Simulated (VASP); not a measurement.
# SnClO (P4/nmm) in VASP: a series of runs

The runs below take SnClO through single point, with PBE.

Everything below comes from runs of VASP 6.6.1. Logs are shortened: lines on timing, memory, paths and dates and some standing lists are left out, and cuts for length are marked.

### 1 The cell of the first run

The structure is tetragonal, space group P4/nmm (No. 129). Conventional cell: a = 3.951 Å, b = 3.951 Å, c = 6.697 Å, α = 90.00°, β = 90.00°, γ = 90.00°. Within 4.0 Å of Cl (site symmetry 4mm) lie 6 Sn at 3.05 to 3.65 Å and 4 O at 3.14 Å and 8 Cl at 3.33 to 3.95 Å. O (site symmetry -4m2) has 4 Sn at 2.31 Å and 4 O at 2.79 Å and 4 Cl at 3.14 Å within 3.2 Å. Sn (site symmetry 4mm) has 4 O at 2.31 Å and 5 Cl at 3.05 to 3.06 Å within 3.1 Å.

### 2 Single point, PBE

INCAR

```
SYSTEM = SnClO
PREC     = Accurate       ! precision mode
ENCUT    = 520            ! plane-wave cutoff, eV
EDIFF    = 1E-6           ! SCF threshold, eV
ISMEAR   = 1              ! smearing method
SIGMA    = 0.0311         ! smearing width, eV
LREAL    = .False.        ! projectors in reciprocal space
LASPH    = .True.         ! aspherical terms in the spheres
NELM     = 60             ! most SCF steps
ALGO     = Normal         ! electronic algorithm
ISIF     = 2              ! what is computed and relaxed
LWAVE    = .False.        ! write WAVECAR
LCHARG   = .False.        ! write CHGCAR
GGA      = PE             ! functional
NBANDS   = 36             ! bands
```

KPOINTS

```
Automatic mesh
0
Gamma
  5 5 3
  0 0 0
```

POSCAR

```
SnClO
1.0
    3.9509180000      0.0000000000      0.0000000000
    0.0000000000      3.9509180000      0.0000000000
    0.0000000000      0.0000000000      6.6968070000
Cl O Sn
2 2 2
Direct
    0.0000000000      0.5000000000      0.6350000000
    0.5000000000      0.0000000000      0.3650000000
    0.0000000000      0.0000000000      0.0000000000
    0.5000000000      0.5000000000      0.0000000000
    0.0000000000      0.5000000000      0.1800000000
    0.5000000000      0.0000000000      0.8200000000
```

Potentials or basis: VASP PAW PBE potentials, release 64 (Cl, O, Sn_d).

Started as:

```
$ cat potpaw_PBE.64/Cl/POTCAR potpaw_PBE.64/O/POTCAR potpaw_PBE.64/Sn_d/POTCAR > POTCAR
$ mpirun -np 1 vasp_std > vasp.out
```

OUTCAR:

```text
SYSTEM = SnClO
   PREC = Accurate
   ENCUT = 520
   EDIFF = 1E-6
   ISMEAR = 1
   LREAL = .False.
   LASPH = .True.
   NELM = 60
   ISIF = 2
   GGA = PE

 ion  position               nearest neighbor table
   1  0.000  0.500  0.635-   5 3.05   6 3.06   6 3.06   6 3.06   6 3.06
   2  0.500  0.000  0.365-   6 3.05   5 3.06   5 3.06   5 3.06   5 3.06
   3  0.000  0.000  0.000-   5 2.31   6 2.31   5 2.31   6 2.31
   4  0.500  0.500  0.000-   5 2.31   6 2.31   6 2.31   5 2.31
   5  0.000  0.500  0.180-   3 2.31   4 2.31   3 2.31   4 2.31   1 3.05   2 3.06   2 3.06   2 3.06
                             2 3.06   6 3.69   6 3.69   6 3.69   6 3.69
   6  0.500  0.000  0.820-   3 2.31   4 2.31   4 2.31   3 2.31   2 3.05   1 3.06   1 3.06   1 3.06
                             1 3.06   5 3.69   5 3.69   5 3.69   5 3.69

  LATTYP: Found a simple tetragonal cell.
 ALAT       =     3.9509180000
 C/A-ratio  =     1.6950002506

  Lattice vectors:

 A1 = (   3.9509180000,   0.0000000000,   0.0000000000)
 A2 = (   0.0000000000,   3.9509180000,   0.0000000000)
 A3 = (   0.0000000000,   0.0000000000,   6.6968070000)

Analysis of symmetry for initial positions (statically):
=====================================================================
 Subroutine PRICEL returns:
 Original cell was already a primitive cell.

 Routine SETGRP: Setting up the symmetry group for a
 simple tetragonal supercell.

 Subroutine GETGRP returns: Found 16 space group operations
 (whereof  8 operations were pure point group operations)
 out of a pool of 16 trial point group operations.

The static configuration has the point symmetry D_2d.
 The point group associated with its full space group is D_4h.

Analysis of symmetry for dynamics (positions and initial velocities):
=====================================================================
 Subroutine PRICEL returns:
 Original cell was already a primitive cell.

 Routine SETGRP: Setting up the symmetry group for a
 simple tetragonal supercell.

 Subroutine GETGRP returns: Found 16 space group operations
 (whereof  8 operations were pure point group operations)
 out of a pool of 16 trial point group operations.

The dynamic configuration has the point symmetry D_2d.
 The point group associated with its full space group is D_4h.

 Subroutine INISYM returns: Found 16 space group operations
 (whereof  8 operations are pure point group operations),
 and found     1 'primitive' translations

----------------------------------------------------------------------------------------

                                     Primitive cell

  volume of cell :     104.5355

  direct lattice vectors                    reciprocal lattice vectors
     3.950918000  0.000000000  0.000000000     0.253105734  0.000000000  0.000000000
     0.000000000  3.950918000  0.000000000     0.000000000  0.253105734  0.000000000
     0.000000000  0.000000000  6.696807000     0.000000000  0.000000000  0.149324895

  length of vectors
     3.950918000  3.950918000  6.696807000     0.253105734  0.253105734  0.149324895

  position of ions in fractional coordinates (direct lattice)
     0.000000000  0.500000000  0.635000000
     0.500000000  0.000000000  0.365000000
     0.000000000  0.000000000  0.000000000
     0.500000000  0.500000000  0.000000000
     0.000000000  0.500000000  0.180000000
     0.500000000  0.000000000  0.820000000

  ion indices of the primitive-cell ions
   primitive index   ion index
                 1           1
                 2           2
                 3           3
                 4           4
                 5           5
                 6           6

----------------------------------------------------------------------------------------

 KPOINTS: Automatic mesh

Automatic generation of k-mesh.
 Grid dimensions read from file:
 generate k-points for:    5    5    3

 Generating k-lattice:

  Cartesian coordinates                     Fractional coordinates (reciprocal lattice)
     0.050621147  0.000000000  0.000000000     0.200000000  0.000000000  0.000000000
     0.000000000  0.050621147  0.000000000     0.000000000  0.200000000  0.000000000
     0.000000000  0.000000000  0.049774965     0.000000000  0.000000000  0.333333333

  Length of vectors
     0.050621147  0.050621147  0.049774965

  Shift w.r.t. Gamma in fractional coordinates (k-lattice)
     0.000000000  0.000000000  0.000000000

 Subroutine IBZKPT returns following result:
 ===========================================

 Found     12 irreducible k-points:

 Following reciprocal coordinates:
            Coordinates               Weight
  0.000000  0.000000  0.000000      1.000000
  0.200000  0.000000  0.000000      4.000000
  0.400000  0.000000  0.000000      4.000000
  0.200000  0.200000  0.000000      4.000000
  0.400000  0.200000  0.000000      8.000000
  0.400000  0.400000  0.000000      4.000000
  0.000000  0.000000  0.333333      2.000000
  0.200000  0.000000  0.333333      8.000000
  0.400000  0.000000  0.333333      8.000000
  0.200000  0.200000  0.333333      8.000000
  0.400000  0.200000  0.333333     16.000000
  0.400000  0.400000  0.333333      8.000000
   k-points           NKPTS =     12   k-points in BZ     NKDIM =     12   number of bands    NBANDS=     36
   number of dos      NEDOS =    301   number of ions     NIONS =      6
   total plane-waves  NPLWV =  45000
   dimension x,y,z NGX =    30 NGY =   30 NGZ =   50
   dimension x,y,z NGXF=    60 NGYF=   60 NGZF=  100
   ions per type =               2   2   2
   NGX,Y,Z   is equivalent  to a cutoff of  12.62, 12.62, 12.41 a.u.
   NGXF,Y,Z  is equivalent  to a cutoff of  25.25, 25.25, 24.82 a.u.
 SYSTEM =  SnClO
   PREC   = accura    normal or accurate (medium, high low for compatibility)
   ISTART =      0    job   : 0-new  1-cont  2-samecut
   ICHARG =      2    charge: 1-file 2-atom 10-const
   ISPIN  =      1    spin polarized calculation?
   LNONCOLLINEAR =      F non collinear calculations
   LSORBIT =      F    spin-orbit coupling
   LASPH  =      T    aspherical Exc in radial PAW
   ENCUT  =  520.0 eV  38.22 Ry    6.18 a.u.   7.35  7.35 12.45*2*pi/ulx,y,z
   NELM   =     60;   NELMIN=  2; NELMDL= -5     # of ELM steps
   EDIFF  = 0.1E-05   stopping-criterion for ELM
   LREAL  =      F    real-space projection
   EDIFFG = 0.1E-04   stopping-criterion for IOM
   NSW    =      0    number of steps for IOM
   IBRION =     -1    ionic relax: 0-MD 1-quasi-New 2-CG
   NFREE  =      0    steps in history (QN), initial steepest desc. (CG)
   ISIF   =      2    stress and relaxation
   ISYM   =      2    0-nonsym 1-usesym 2-fastsym
   POTIM  = 0.5000    time-step for ionic-motion
   TEBEG  =    0.0;   TEEND  =   0.0 temperature during run
   PSTRESS=    0.0 pullay stress
   NELECT =      54.0000    total number of electrons
   NUPDOWN=      -1.0000    fix difference up-down
   EMIN   =  10.00;   EMAX   =-10.00  energy-range for DOS
   EFERMI =   0.00;   METHOD = LEGACY
   ISMEAR =     1;   SIGMA  =   0.03  broadening in eV -4-tet -1-fermi 0-gaus
   EFERMI_NEDOS =   21; number of points for ismear=-14 and -15
   IALGO  =     38    algorithm
   IMIX   =      4    mixing-type and parameters
     AMIX     =   0.40;   BMIX     =  1.00
     AMIX_MAG =   1.60;   BMIX_MAG =  1.00
  volume/ion in A,a.u.               =      17.42       117.57
  Fermi-wavevector in a.u.,A,eV,Ry     =   1.313565  2.482277 23.476204  1.725452
  Thomas-Fermi vector in A             =   2.443879
   LORBIT       =      0    0 simple, 1 ext, 2 COOP (PROOUT), +10 PAW based schemes
   GGA     = PE    functional components
   LHFCALC =     F    Hartree Fock is set to
   AEXX    =    0.0000 exact exchange contribution
   IVDW    =     0    specifies the selected vdW correction
   LEPSILON=     F    determine dielectric tensor
   LRPA    =     F    only Hartree local field effects (RPA)
 non-spin polarized calculation
 Methfessel and Paxton  Order N= 1 SIGMA  =   0.03
  energy-cutoff  :      520.00
  volume of cell :      104.54
 maximum number of plane-waves:      2841
 NGX is ok and might be reduce to    30

 number of electron      54.0000002 magnetization

 Free energy of the ion-electron system (eV)
  ---------------------------------------------------
  ext. energy  EPLUGINS =         0.00000000
  ---------------------------------------------------
  free energy    TOTEN  =       -27.00903233 eV

  energy without entropy =      -27.00916285  energy(sigma->0) =      -27.00907584

 E-fermi :   5.6816     XC(G=0): -10.3874

 val. band max:        5.6753195050   @ k =   0.4000   0.4000   0.0000
 cond. band min:       5.8008311899   @ k =   0.4000   0.2000   0.3333
 fundamental gap:      0.1255116849
 Fermi energy:         5.6816226991

 k-point     1 :       0.0000    0.0000    0.0000
  band No.  band energies     occupation
      1     -15.7081      2.00000
      2     -15.5231      2.00000
      3     -15.5231      2.00000
      4     -15.5201      2.00000
      5     -15.4944      2.00000
      6     -15.4908      2.00000
[... 28 lines left out ...]
     35      13.2807      0.00000
     36      14.9333      0.00000

 k-point     2 :       0.2000    0.0000    0.0000
  band No.  band energies     occupation
      1     -15.7002      2.00000
      2     -15.5277      2.00000
      3     -15.5200      2.00000
      4     -15.5179      2.00000
      5     -15.5078      2.00000
      6     -15.4858      2.00000
[... 28 lines left out ...]
     35      13.6288      0.00000
     36      15.2822      0.00000

 k-point     3 :       0.4000    0.0000    0.0000
  band No.  band energies     occupation
      1     -15.6752      2.00000
      2     -15.6150      2.00000
      3     -15.5121      2.00000
      4     -15.5070      2.00000
      5     -15.4996      2.00000
      6     -15.4956      2.00000
[... 28 lines left out ...]
     35      15.1104      0.00000
     36      15.2644      0.00000
[... 274 lines left out ...]
 k-point    11 :       0.4000    0.2000    0.3333
  band No.  band energies     occupation
      1     -15.6850      2.00000
      2     -15.6406      2.00000
      3     -15.5028      2.00000
      4     -15.4962      2.00000
      5     -15.4910      2.00000
      6     -15.4861      2.00000
[... 28 lines left out ...]
     35      14.8668      0.00000
     36      15.4018      0.00000

 k-point    12 :       0.4000    0.4000    0.3333
  band No.  band energies     occupation
      1     -15.6985      2.00000
      2     -15.6835      2.00000
      3     -15.4953      2.00000
      4     -15.4901      2.00000
      5     -15.4733      2.00000
      6     -15.4668      2.00000
[... 28 lines left out ...]
     35      15.1702      0.00000
     36      15.4421      0.00000

------------------------ aborting loop because EDIFF is reached ----------------------------------------

  FORCE on cell =-STRESS in cart. coord.  units (eV):
  Direction    XX          YY          ZZ          XY          YZ          ZX
  --------------------------------------------------------------------------------------
  -------------------------------------------------------------------------------------
  Total       -2.7209723     -2.7209723      0.8785462      0.0000000      0.0000000     -0.0000000
  in kB      -41.7033450    -41.7033450     13.4651548      0.0000000      0.0000000     -0.0000000
  external PRESSURE =     -23.3138450 kB  Pullay stress =       0.0000000 kB

 VOLUME and BASIS-vectors are now :
 -----------------------------------------------------------------------------
  energy-cutoff  :      520.00
  volume of cell :      104.54
      direct lattice vectors                 reciprocal lattice vectors
     3.950918000  0.000000000  0.000000000     0.253105734  0.000000000  0.000000000
     0.000000000  3.950918000  0.000000000     0.000000000  0.253105734  0.000000000
     0.000000000  0.000000000  6.696807000     0.000000000  0.000000000  0.149324895

 POSITION                                       TOTAL-FORCE (eV/Angst)
 -----------------------------------------------------------------------------------
      0.00000      1.97546      4.25247        -0.000000      0.000000     -0.140944
      1.97546      0.00000      2.44433        -0.000000     -0.000000      0.140944
      0.00000      0.00000      0.00000        -0.000000      0.000000      0.000000
      1.97546      1.97546      0.00000        -0.000000     -0.000000      0.000000
      0.00000      1.97546      1.20543        -0.000000      0.000000     -0.986764
      1.97546      0.00000      5.49138         0.000000     -0.000000      0.986764
 -----------------------------------------------------------------------------------
    total drift:                                0.000000      0.000000     -0.000000

  FREE ENERGIE OF THE ION-ELECTRON SYSTEM (eV)
  ---------------------------------------------------
  free  energy   TOTEN  =       -27.0090323281 eV

  energy  without entropy=      -27.0091628504  energy(sigma->0) =      -27.00907584
```

Run time: 42 s. Hardware: 1 thread of Intel Xeon 8481C, shared host; peak memory 0.21 GiB.

Results:

| Property | Result |
| --- | --- |
| Free energy | -27.0090 eV |
| Pressure | -2.3 GPa |
| Largest force | 0.987 eV/Å |
| Band gap on the k mesh | zero (bands 27 and 28 overlap by 0.87 eV) |

Forces in eV/Å, atoms in the order of the input:
```
Cl   0.000  0.000 -0.141
Cl   0.000  0.000  0.141
O    0.000  0.000  0.000
O    0.000  0.000  0.000
Sn   0.000  0.000 -0.987
Sn   0.000  0.000  0.987
```

Caveat: the stress differs along the axes, from -4 to 1 GPa; spin-orbit coupling is left out, which moves the levels of the heavy elements.

### 3 Single point, PBE

INCAR

```
PREC = Accurate
ENCUT = 520
EDIFF = 1E-6
ISMEAR = 1
SIGMA = 0.0311
LREAL = False
LASPH = True
NELM = 60
ALGO = Normal
ISIF = 2
LWAVE = False
LCHARG = True
GGA = PE
LELF = True
LVHAR = True
NBANDS = 36
```

KPOINTS

```
Automatic mesh
0
Gamma
  6 6 4
```

POSCAR is that of step 2.

Potentials or basis: VASP PAW PBE potentials, release 64 (Cl, O, Sn_d).

Started as:

```
$ cat potpaw_PBE.64/Cl/POTCAR potpaw_PBE.64/O/POTCAR potpaw_PBE.64/Sn_d/POTCAR > POTCAR
$ mpirun -np 1 vasp_std > vasp.out
```

It took 80 s on 1 thread of Intel Xeon 8481C, shared host; peak memory 0.25 GiB.

It converged, with:

- Free energy: -27.0159 eV
- Pressure: -2.3 GPa
- Largest force: 0.955 eV/Å
- Band gap on the k mesh: zero (bands 27 and 28 overlap by 1.79 eV)

Forces on the atoms (eV/Å):
```
Cl   0.000  0.000 -0.064
Cl   0.000  0.000  0.064
O    0.000  0.000  0.000
O    0.000  0.000  0.000
Sn   0.000  0.000 -0.955
Sn   0.000  0.000  0.955
```

Stress tensor (GPa, compression positive):
```
-4.19  0.00  0.00
 0.00 -4.19  0.00
 0.00  0.00  1.44
```

Levels at points of the mesh, in eV from the Fermi level:
```
           k point  band 25  band 26  band 27  band 28  band 29  band 30
(0.00, 0.00, 0.00)    -2.08    -2.04    -2.04    -0.20     3.83     4.69
(0.50, 0.00, 0.00)    -1.84    -1.84     0.52     0.52     4.51     4.51
(0.50, 0.50, 0.00)    -1.56    -1.56    -0.16    -0.16     4.57     4.57
(0.00, 0.00, 0.50)    -1.69    -1.69    -0.37     0.18     2.78     3.63
(0.50, 0.00, 0.50)    -1.44    -1.44     0.41     0.41     4.26     4.26
(0.50, 0.50, 0.50)    -1.57    -1.57    -1.27    -1.27     4.55     4.55
```

Caveat: the stress differs along the axes, from -4 to 1 GPa; spin-orbit coupling is left out, which moves the levels of the heavy elements.

The gap in the log of VASP goes by the Fermi energy; the results here count the filled bands.